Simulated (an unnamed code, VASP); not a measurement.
# ZnS in VASP and in the unnamed code

The input POSCAR:

```
ZnS
1.0
    0.0000000000      2.7020000000      2.7020000000
    2.7020000000      0.0000000000      2.7020000000
    2.7020000000      2.7020000000      0.0000000000
Zn S
1 1
Direct
    0.7500000000      0.7500000000      0.7500000000
    0.0000000000      0.0000000000      0.0000000000
```

File INCAR.step1:

```
ALGO = Normal
EDIFF = 1E-5
ENCUT = 520
GGA = PE
ISIF = 2
ISMEAR = -1
LASPH = T
LREAL = F
LWAVE = T
NBANDS = 16
NELM = 80
PREC = Accurate
SIGMA = 0.05
```

File INCAR.step2:

```
AEXX = 0.2
AGGAC = 0.81
AGGAX = 0.72
ALDAC = 0.19
ALGO = Normal
EDIFF = 1E-6
ENCUT = 520
GGA = B3
ISIF = 2
ISMEAR = -1
ISTART = 1
LASPH = T
LCHARG = T
LELF = T
LHFCALC = T
LREAL = F
LVHAR = T
LWAVE = F
NBANDS = 16
NELM = 80
PREC = Accurate
PRECFOCK = Normal
SIGMA = 0.05
```

File KPOINTS:

```
k-points
0
Gamma
  5 5 5
```

input.yaml

```yaml
crystal:
  lattice:
    - [0.0, 2.702, 2.702]
    - [2.702, 0.0, 2.702]
    - [2.702, 2.702, 0.0]
  atoms:
    - { symbol: Zn, position: [0.75, 0.75, 0.75] }
    - { symbol: S, position: [0.0, 0.0, 0.0] }
hamiltonian:
  xc: b3lyp
  pseudopotentials: { kind: paw }
kpoints:
  mp_grid: { grid: [5, 5, 5] }
scf:
  occupations: { method: fermi_dirac, width: 0.05 }
output:
  forces: true
  stress: true
  eigenvalues: true
```

Alike in both runs: task single point; functional B3LYP; k mesh 5 × 5 × 5; occupations fermi-dirac, width 0.05 eV; no spin polarisation.

```csv
,VASP,unnamed code
version,VASP 6.6.1,unnamed code
potentials or method,"VASP PAW PBE potentials, release 64 (Zn, S)",unnamed-code PAW
plane-wave cutoff (eV),520,420
valence electrons in the cell,18,18
```

|  | VASP | unnamed code | unnamed code less VASP |
| --- | --- | --- | --- |
| gap on the k mesh at the Fermi level (eV) | 3.66 | 3.62 | -0.043 |
| least direct gap on the mesh (eV) | 3.66 | 3.62 | -0.043 |
| pressure (GPa) | 3.6 | 3.9 | +0.30 |

VASP's potentials were made for PBE, not for B3LYP.

Noted on the unnamed code's run: odd divisions of the mesh miss points on the zone boundary, where band edges often lie, so the gap on the mesh can be too wide.

How long it took:

- unnamed code: 7.4 s of wall time on 2 threads of an Intel Xeon Platinum 8488C (Sapphire Rapids), started by `dft run input.yaml --threads 2 --pin off --max-ram 5632MiB --backend cpu --events-out ev --progress --plain --runs-dir out`.

Each run was timed once on a shared host, so it is rough. A time includes anything else that the run computed. The unnamed code was a development build. These times show the scale of the cost.
